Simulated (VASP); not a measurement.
# NiO (F-43m) in VASP: a series of runs

Aim: see how the results for NiO move with the level of theory and the settings. Levels: PBEsol-based screened hybrid with 25 % exact exchange, r2SCAN0. Tasks: single point.

Everything below comes from runs of VASP 6.6.1. Logs are shortened: lines on timing, memory, paths and dates and some standing lists are left out, and cuts for length are marked.

## (1) The cell of the first run

It takes space group F-43m (No. 216, cubic). The conventional cell has a = 4.124 Å, b = 4.124 Å, c = 4.124 Å, α = 90.00°, β = 90.00°, γ = 90.00°. Within 2.4 Å of Ni (site symmetry -43m) lie 4 O at 1.79 Å. O (site symmetry -43m) has 4 Ni at 1.79 Å within 2.4 Å.

## (2) Single point, PBEsol-based screened hybrid with 25 % exact exchange, collinear spin, ferromagnetic start

The input, POSCAR:

```
NiO
1.0
    0.0000000000      2.0621708800      2.0621708800
    2.0621708800      0.0000000000      2.0621708800
    2.0621708800      2.0621708800      0.0000000000
Ni O
1 1
Direct
    0.0000000000      0.0000000000      0.0000000000
    0.7500000000      0.7500000000      0.7500000000
```

The input, INCAR.step1:

```
SYSTEM = NiO
PREC = Accurate ; ENCUT = 520
EDIFF = 1E-5 ; ISMEAR = -1
SIGMA = 0.05 ; LREAL = .FALSE.
LASPH = .TRUE. ; NELM = 150
ALGO = Normal ; ISIF = 2
LWAVE = .TRUE. ; ISPIN = 2
MAGMOM = 1 0 ; LORBIT = 11
LMAXMIX = 4 ; GGA = PE
NBANDS = 19 ; KPAR = 2
```

The input, INCAR.step2:

```
SYSTEM = NiO
PREC = Accurate ; ENCUT = 520
EDIFF = 1E-6 ; ISMEAR = -1
SIGMA = 0.05 ; LREAL = .FALSE.
LASPH = .TRUE. ; NELM = 150
ALGO = Normal ; ISIF = 2
LWAVE = .FALSE. ; LCHARG = .TRUE.
ISPIN = 2 ; MAGMOM = 1 0
LORBIT = 11 ; LMAXMIX = 4
GGA = PS ; LHFCALC = .TRUE.
AEXX = 0.25 ; HFSCREEN = 0.207
PRECFOCK = Normal ; LVHAR = .TRUE.
ISTART = 1 ; NBANDS = 19
KPAR = 2
```

The input, KPOINTS:

```
Automatic mesh
0
G
  6 6 6
  0 0 0
```

Potentials or basis: VASP PAW PBE potentials, release 64 (Ni, O).

Started as:

```bash
$ cat potpaw_PBE.64/Ni/POTCAR potpaw_PBE.64/O/POTCAR > POTCAR
$ cp INCAR.step1 INCAR
$ mpirun -np 2 vasp_std > vasp.out
$ cp INCAR.step2 INCAR
$ mpirun -np 2 vasp_std > vasp.out
```

OUTCAR:

```text
SYSTEM = NiO
   PREC = Accurate
   ENCUT = 520
   EDIFF = 1E-6
   ISMEAR = -1
   LREAL = .FALSE.
   LASPH = .TRUE.
   NELM = 150
   ISIF = 2
   ISPIN = 2
   LORBIT = 11
   GGA = PS
   LHFCALC = .TRUE.
   AEXX = 0.25
   HFSCREEN = 0.207
   PRECFOCK = Normal
   ISTART = 1

 ion  position               nearest neighbor table
   1  0.000  0.000  0.000-   2 1.79   2 1.79   2 1.79   2 1.79
   2  0.750  0.750  0.750-   1 1.79   1 1.79   1 1.79   1 1.79

  LATTYP: Found a face centered cubic cell.
 ALAT       =     4.1243417600

  Lattice vectors:

 A1 = (   0.0000000000,   2.0621708800,   2.0621708800)
 A2 = (   2.0621708800,   0.0000000000,   2.0621708800)
 A3 = (   2.0621708800,   2.0621708800,   0.0000000000)

Analysis of symmetry for initial positions (statically):
=====================================================================
 Subroutine PRICEL returns:
 Original cell was already a primitive cell.

 Routine SETGRP: Setting up the symmetry group for a
 face centered cubic supercell.

 Subroutine GETGRP returns: Found 24 space group operations
 (whereof 24 operations were pure point group operations)
 out of a pool of 48 trial point group operations.

The static configuration has the point symmetry T_d .

Analysis of symmetry for dynamics (positions and initial velocities):
=====================================================================
 Subroutine PRICEL returns:
 Original cell was already a primitive cell.

 Routine SETGRP: Setting up the symmetry group for a
 face centered cubic supercell.

 Subroutine GETGRP returns: Found 24 space group operations
 (whereof 24 operations were pure point group operations)
 out of a pool of 48 trial point group operations.

The dynamic configuration has the point symmetry T_d .

Analysis of structural, dynamic, and magnetic symmetry:
=====================================================================
 Subroutine PRICEL returns:
 Original cell was already a primitive cell.

 Routine SETGRP: Setting up the symmetry group for a
 face centered cubic supercell.

 Subroutine GETGRP returns: Found 24 space group operations
 (whereof 24 operations were pure point group operations)
 out of a pool of 48 trial point group operations.

The overall configuration has the point symmetry T_d .

 Subroutine INISYM returns: Found 24 space group operations
 (whereof 24 operations are pure point group operations),
 and found     1 'primitive' translations

----------------------------------------------------------------------------------------

                                     Primitive cell

  volume of cell :      17.5390

  direct lattice vectors                    reciprocal lattice vectors
     0.000000000  2.062170880  2.062170880    -0.242462933  0.242462933  0.242462933
     2.062170880  0.000000000  2.062170880     0.242462933 -0.242462933  0.242462933
     2.062170880  2.062170880  0.000000000     0.242462933  0.242462933 -0.242462933

  length of vectors
     2.916350026  2.916350026  2.916350026     0.419958119  0.419958119  0.419958119

  position of ions in fractional coordinates (direct lattice)
     0.000000000  0.000000000  0.000000000
     0.750000000  0.750000000  0.750000000

  ion indices of the primitive-cell ions
   primitive index   ion index
                 1           1
                 2           2

----------------------------------------------------------------------------------------

 KPOINTS: Automatic mesh

Automatic generation of k-mesh.
 Grid dimensions read from file:
 generate k-points for:    6    6    6

 Generating k-lattice:

  Cartesian coordinates                     Fractional coordinates (reciprocal lattice)
    -0.040410489  0.040410489  0.040410489     0.166666667  0.000000000  0.000000000
     0.040410489 -0.040410489  0.040410489     0.000000000  0.166666667  0.000000000
     0.040410489  0.040410489 -0.040410489     0.000000000  0.000000000  0.166666667

  Length of vectors
     0.069993020  0.069993020  0.069993020

  Shift w.r.t. Gamma in fractional coordinates (k-lattice)
     0.000000000  0.000000000  0.000000000

 Subroutine IBZKPT returns following result:
 ===========================================

 Found     16 irreducible k-points:

 Following reciprocal coordinates:
            Coordinates               Weight
  0.000000  0.000000  0.000000      1.000000
  0.166667  0.000000  0.000000      8.000000
  0.333333  0.000000  0.000000      8.000000
  0.500000  0.000000  0.000000      4.000000
  0.166667  0.166667  0.000000      6.000000
  0.333333  0.166667  0.000000     24.000000
[... 8 lines left out ...]
 -0.333333  0.333333  0.166667     24.000000
 -0.333333  0.500000  0.166667     12.000000
   k-points           NKPTS =     16   k-points in BZ     NKDIM =    216   number of bands    NBANDS=     19
   number of dos      NEDOS =    301   number of ions     NIONS =      2
   total plane-waves  NPLWV =  13824
   dimension x,y,z NGX =    24 NGY =   24 NGZ =   24
   dimension x,y,z NGXF=    48 NGYF=   48 NGZF=   48
   ions per type =               1   1
   NGX,Y,Z   is equivalent  to a cutoff of  13.68, 13.68, 13.68 a.u.
   NGXF,Y,Z  is equivalent  to a cutoff of  27.36, 27.36, 27.36 a.u.
 SYSTEM =  NiO
   PREC   = accura    normal or accurate (medium, high low for compatibility)
   ISTART =      1    job   : 0-new  1-cont  2-samecut
   ICHARG =      0    charge: 1-file 2-atom 10-const
   ISPIN  =      2    spin polarized calculation?
   LNONCOLLINEAR =      F non collinear calculations
   LSORBIT =      F    spin-orbit coupling
   LASPH  =      T    aspherical Exc in radial PAW
   ENCUT  =  520.0 eV  38.22 Ry    6.18 a.u.   5.42  5.42  5.42*2*pi/ulx,y,z
   NELM   =    150;   NELMIN=  2; NELMDL=  0     # of ELM steps
   EDIFF  = 0.1E-05   stopping-criterion for ELM
   LREAL  =      F    real-space projection
   EDIFFG = 0.1E-04   stopping-criterion for IOM
   NSW    =      0    number of steps for IOM
   IBRION =     -1    ionic relax: 0-MD 1-quasi-New 2-CG
   NFREE  =      0    steps in history (QN), initial steepest desc. (CG)
   ISIF   =      2    stress and relaxation
   ISYM   =      3    0-nonsym 1-usesym 2-fastsym
   POTIM  = 0.5000    time-step for ionic-motion
   TEBEG  =    0.0;   TEEND  =   0.0 temperature during run
   PSTRESS=    0.0 pullay stress
[... 17 lines left out ...]
   ENCUT4O =  -1.0   cutoff for four orbital integrals eV
   NKREDX  =     1    reduce k-point grid by
   NKREDY  =     1    reduce k-point grid by
   NKREDZ  =     1    reduce k-point grid by
   AEXX    =    0.2500 exact exchange contribution
   HFSCREEN=    0.2070 screening length (either q_TF or 0.3 A-1)
   HFSCREENC=   0.2070 screening length for correlation (either q_TF or 0.3 A-1)
   ENCUTFOCK=  -1.0 apply spherical cutoff to Coloumb kernel
   IVDW    =     0    specifies the selected vdW correction
   LEPSILON=     F    determine dielectric tensor
   LRPA    =     F    only Hartree local field effects (RPA)
 spin polarized calculation
  energy-cutoff  :      520.00
  volume of cell :       17.54
 maximum number of plane-waves:       489
 NGX is ok and might be reduce to    24

 number of electron      15.9999989 magnetization       1.9981059

 Free energy of the ion-electron system (eV)
  ---------------------------------------------------
  ext. energy  EPLUGINS =         0.00000000
  ---------------------------------------------------
  free energy    TOTEN  =       -15.16203888 eV

  energy without entropy =      -15.15150801  energy(sigma->0) =      -15.15677344

 E-fermi :   9.3921     XC(G=0): -10.5077

 val. band max:        9.3134951412   @ k =  -0.3333   0.3333   0.0000
 cond. band min:       9.4345024740   @ k =  -0.3333   0.3333   0.1667
 fundamental gap:      0.1210073328
 Fermi energy:         9.3921017452

 spin component 1

 k-point     1 :       0.0000    0.0000    0.0000
  band No.  band energies     occupation
      1     -15.9968      1.00000
      2      -1.2162      1.00000
      3      -1.2162      1.00000
      4      -1.2162      1.00000
      5       3.1994      1.00000
      6       3.1994      1.00000
[... 11 lines left out ...]
     18      35.7114      0.00000
     19      35.7114      0.00000

 k-point     2 :       0.1667    0.0000    0.0000
  band No.  band energies     occupation
      1     -15.7292      1.00000
      2      -1.5062      1.00000
      3      -1.0650      1.00000
      4      -1.0650      1.00000
      5       3.1381      1.00000
      6       3.1382      1.00000
[... 11 lines left out ...]
     18      38.9838      0.00000
     19      38.9838      0.00000

 k-point     3 :       0.3333    0.0000    0.0000
  band No.  band energies     occupation
      1     -15.1680      1.00000
      2      -1.7885      1.00000
      3      -0.7901      1.00000
      4      -0.7901      1.00000
      5       3.1656      1.00000
      6       3.1656      1.00000
[... 257 lines left out ...]
  band No.  band energies     occupation
      1     -14.6253      1.00000
      2      -1.4208      1.00000
      3      -0.5609      1.00000
      4       0.0675      1.00000
      5       2.3406      1.00000
      6       3.1164      1.00000
[... 11 lines left out ...]
     18      40.9538      0.00000
     19      43.4014      0.00000

 k-point    16 :      -0.3333    0.5000    0.1667
  band No.  band energies     occupation
      1     -14.5394      1.00000
      2      -1.7541      1.00000
      3      -0.0320      1.00000
      4       0.3657      1.00000
      5       2.3845      1.00000
      6       2.8830      1.00000
[... 11 lines left out ...]
     18      43.7341      0.00000
     19      44.2773      0.00000
 Fermi energy:         9.3921017452

 spin component 2

 k-point     1 :       0.0000    0.0000    0.0000
  band No.  band energies     occupation
      1     -15.1798      1.00000
      2       0.9636      1.00000
      3       0.9636      1.00000
      4       0.9637      1.00000
      5       4.6642      1.00000
      6       4.6643      1.00000
[... 11 lines left out ...]
     18      36.0372      0.00000
     19      36.0373      0.00000

 k-point     2 :       0.1667    0.0000    0.0000
  band No.  band energies     occupation
      1     -14.8830      1.00000
      2       0.2801      1.00000
      3       1.0553      1.00000
      4       1.0554      1.00000
      5       4.6949      1.00000
      6       4.6949      1.00000
[... 11 lines left out ...]
     18      39.2977      0.00000
     19      39.2978      0.00000

 k-point     3 :       0.3333    0.0000    0.0000
  band No.  band energies     occupation
      1     -14.2518      1.00000
      2      -0.6723      1.00000
      3       1.1525      1.00000
      4       1.1525      1.00000
      5       4.9953      1.00000
      6       4.9954      1.00000
[... 258 lines left out ...]
      1     -13.6345      1.00000
      2      -0.4440      1.00000
      3       0.5871      1.00000
      4       1.6097      1.00000
      5       5.2210      1.00000
      6       5.6107      1.00000
[... 11 lines left out ...]
     18      41.1986      0.00000
     19      43.9305      0.00000

 k-point    16 :      -0.3333    0.5000    0.1667
  band No.  band energies     occupation
      1     -13.5374      1.00000
      2      -0.8485      1.00000
      3       1.1259      1.00000
      4       1.8825      1.00000
      5       5.3525      1.00000
      6       5.8539      1.00000
[... 11 lines left out ...]
     18      44.1836      0.00000
     19      44.3704      0.00000

------------------------ aborting loop because EDIFF is reached ----------------------------------------

  FORCE on cell =-STRESS in cart. coord.  units (eV):
  Direction    XX          YY          ZZ          XY          YZ          ZX
  --------------------------------------------------------------------------------------
  -------------------------------------------------------------------------------------
  Total        6.1757325      6.1757325      6.1757325      0.0000000     -0.0000000     -0.0000000
  in kB      564.1506743    564.1506743    564.1506743      0.0000000     -0.0000000     -0.0000000
  external PRESSURE =     564.1506743 kB  Pullay stress =       0.0000000 kB

 VOLUME and BASIS-vectors are now :
 -----------------------------------------------------------------------------
  energy-cutoff  :      520.00
  volume of cell :       17.54
      direct lattice vectors                 reciprocal lattice vectors
     0.000000000  2.062170880  2.062170880    -0.242462933  0.242462933  0.242462933
     2.062170880  0.000000000  2.062170880     0.242462933 -0.242462933  0.242462933
     2.062170880  2.062170880  0.000000000     0.242462933  0.242462933 -0.242462933

 POSITION                                       TOTAL-FORCE (eV/Angst)
 -----------------------------------------------------------------------------------
      0.00000      0.00000      0.00000        -0.000000      0.000000     -0.000000
      3.09326      3.09326      3.09326         0.000000     -0.000000      0.000000
 -----------------------------------------------------------------------------------
    total drift:                                0.000009      0.000004      0.000007

  FREE ENERGIE OF THE ION-ELECTRON SYSTEM (eV)
  ---------------------------------------------------
  free  energy   TOTEN  =       -15.1620388832 eV

  energy  without entropy=      -15.1515080067  energy(sigma->0) =      -15.15677344

 total charge

# of ion       s       p       d       tot
------------------------------------------
    1        0.509   0.805   8.424   9.738
    2        1.556   3.609   0.000   5.165
--------------------------------------------------
tot          2.066   4.414   8.424  14.904

 magnetization (x)

# of ion       s       p       d       tot
------------------------------------------
    1       -0.009   0.046   1.579   1.616
    2        0.023   0.343   0.000   0.366
--------------------------------------------------
tot          0.014   0.389   1.579   1.982
```

Wall time 40 min (2 MPI ranks of Intel Xeon Platinum 8259CL at 2.50GHz (Skylake/Cascade Lake), shared host); peak memory 0.25 GiB.

Results:

- Free energy: -15.1620 eV
- Pressure: 56.4 GPa
- Band gap on the k mesh: zero (filled and empty bands overlap)
- Net moment: 2.00 μB per cell
- Site moments: Ni +1.62; O +0.37 μB
- Valence electrons inside the program's atomic spheres: Ni 9.74; O 5.17

Levels at points of the mesh, in eV from the Fermi level:
Spin up:
```tsv
k point	band 5	band 6	band 7	band 8	band 9	band 10	band 11	band 12	band 13	band 14
(0.00, 0.00, 0.00)	-6.19	-6.19	-1.76	-1.76	-1.76	0.89	16.41	16.41	16.41	23.09
(0.50, 0.00, 0.00)	-6.24	-6.10	-6.10	-3.02	-3.02	7.08	8.71	15.68	15.68	20.77
(0.50, 0.50, 0.00)	-7.14	-5.77	-5.09	-5.09	-4.79	5.73	11.80	13.68	17.66	17.66
```
Spin down:
| k point | band 4 | band 5 | band 6 | band 7 | band 8 | band 9 | band 10 | band 11 |
| --- | --- | --- | --- | --- | --- | --- | --- | --- |
| (0.00, 0.00, 0.00) | -8.43 | -4.73 | -4.73 | 1.04 | 3.07 | 3.07 | 3.07 | 16.65 |
| (0.50, 0.00, 0.00) | -8.24 | -4.09 | -4.09 | -1.47 | 1.37 | 1.37 | 7.36 | 9.48 |
| (0.50, 0.50, 0.00) | -7.44 | -4.24 | -3.38 | -3.27 | -0.22 | -0.22 | 7.08 | 12.10 |

Caveat: the k points lie up to 0.44 Å⁻¹ apart, too coarse for converged energies and pressures of a metal; the PAW data sets were made with another functional, which shifts forces and pressure a little; a cell with one magnetic atom can't hold antiferromagnetic order, which such compounds often take.

## (3) Single point, r2SCAN0, collinear spin, ferromagnetic start

POSCAR is that of step 2.

The input, INCAR.step1:

```
ALGO     = Normal         # electronic algorithm
EDIFF    = 1E-5           # SCF threshold, eV
ENCUT    = 520            # plane-wave cutoff, eV
GGA      = PE             # functional
ISIF     = 2              # what is computed and relaxed
ISMEAR   = -1             # smearing method
ISPIN    = 2              # spin polarisation
KPAR     = 2            
LASPH    = True           # aspherical terms in the spheres
LCHARG   = False          # write CHGCAR
LMAXMIX  = 4              # l up to which the mixer works
LORBIT   = 11             # projections on sites
LREAL    = False          # projectors in reciprocal space
LWAVE    = True           # write WAVECAR
MAGMOM   = 1 0            # initial moments
NBANDS   = 19             # bands
NELM     = 150            # most SCF steps
PREC     = Accurate       # precision mode
SIGMA    = 0.05           # smearing width, eV
```

The input, INCAR.step2:

```
AEXX     = 0.25           # exact-exchange fraction
ALGO     = Normal         # electronic algorithm
EDIFF    = 1E-6           # SCF threshold, eV
ENCUT    = 520            # plane-wave cutoff, eV
ISIF     = 2              # what is computed and relaxed
ISMEAR   = -1             # smearing method
ISPIN    = 2              # spin polarisation
ISTART   = 1            
KPAR     = 2            
LASPH    = True           # aspherical terms in the spheres
LCHARG   = False          # write CHGCAR
LHFCALC  = True           # exact exchange
LMAXMIX  = 4              # l up to which the mixer works
LMIXTAU  = True         
LORBIT   = 11             # projections on sites
LREAL    = False          # projectors in reciprocal space
LWAVE    = False          # write WAVECAR
MAGMOM   = 1 0            # initial moments
METAGGA  = R2SCAN         # meta-GGA
NBANDS   = 19             # bands
NELM     = 150            # most SCF steps
PREC     = Accurate       # precision mode
PRECFOCK = Normal       
SIGMA    = 0.05           # smearing width, eV
```

The input, KPOINTS:

```
k-points
0
Gamma
  6 6 6
```

Potentials or basis: VASP PAW PBE potentials, release 64 (Ni, O).

Started as:

```bash
$ cat potpaw_PBE.64/Ni/POTCAR potpaw_PBE.64/O/POTCAR > POTCAR
$ cp INCAR.step1 INCAR
$ mpirun -np 2 vasp_std > vasp.out
$ cp INCAR.step2 INCAR
$ mpirun -np 2 vasp_std > vasp.out
```

Run time: 38 min. Hardware: 2 MPI ranks of Intel Xeon Platinum 8259CL at 2.50GHz (Skylake/Cascade Lake), shared host; peak memory 0.16 GiB.

Results (log left out):

```yaml
Free_energy: -21.8379 eV
Pressure: 61.9 GPa
Band_gap_on_the_k_mesh: zero (filled and empty bands overlap)
Net_moment: 2.00 μB per cell
Site_moments: Ni +1.65; O +0.35 μB
Valence_electrons_inside_the_program's_atomic_spheres: Ni 9.72; O 5.21
```

Levels at points of the mesh, in eV from the Fermi level:
Spin up:
```tsv
k point	band 6	band 7	band 8	band 9	band 10	band 11	band 12	band 13
(0.00, 0.00, 0.00)	-7.29	-2.84	-2.84	-2.84	1.17	17.03	17.03	17.03
(0.50, 0.00, 0.00)	-7.23	-7.23	-4.10	-4.10	7.48	9.10	16.15	16.15
(0.50, 0.50, 0.00)	-6.87	-6.25	-6.25	-5.81	5.99	12.18	14.25	18.30
```
Spin down:
| k point | band 3 | band 4 | band 5 | band 6 | band 7 | band 8 | band 9 | band 10 | band 11 | band 12 |
| --- | --- | --- | --- | --- | --- | --- | --- | --- | --- | --- |
| (0.00, 0.00, 0.00) | -9.25 | -9.25 | -5.86 | -5.86 | 1.31 | 3.55 | 3.55 | 3.55 | 17.33 | 17.33 |
| (0.50, 0.00, 0.00) | -9.15 | -9.15 | -5.11 | -5.11 | -1.81 | 1.80 | 1.80 | 7.87 | 9.98 | 16.66 |
| (0.50, 0.50, 0.00) | -8.32 | -8.32 | -5.38 | -4.30 | -3.84 | -0.30 | -0.30 | 7.50 | 12.62 | 15.21 |

Caveat: the k points lie up to 0.44 Å⁻¹ apart, too coarse for converged energies and pressures of a metal; the PAW data sets were made with another functional, which shifts forces and pressure a little; a cell with one magnetic atom can't hold antiferromagnetic order, which such compounds often take.

The gap in the log of VASP goes by the Fermi energy; the results here count the filled bands.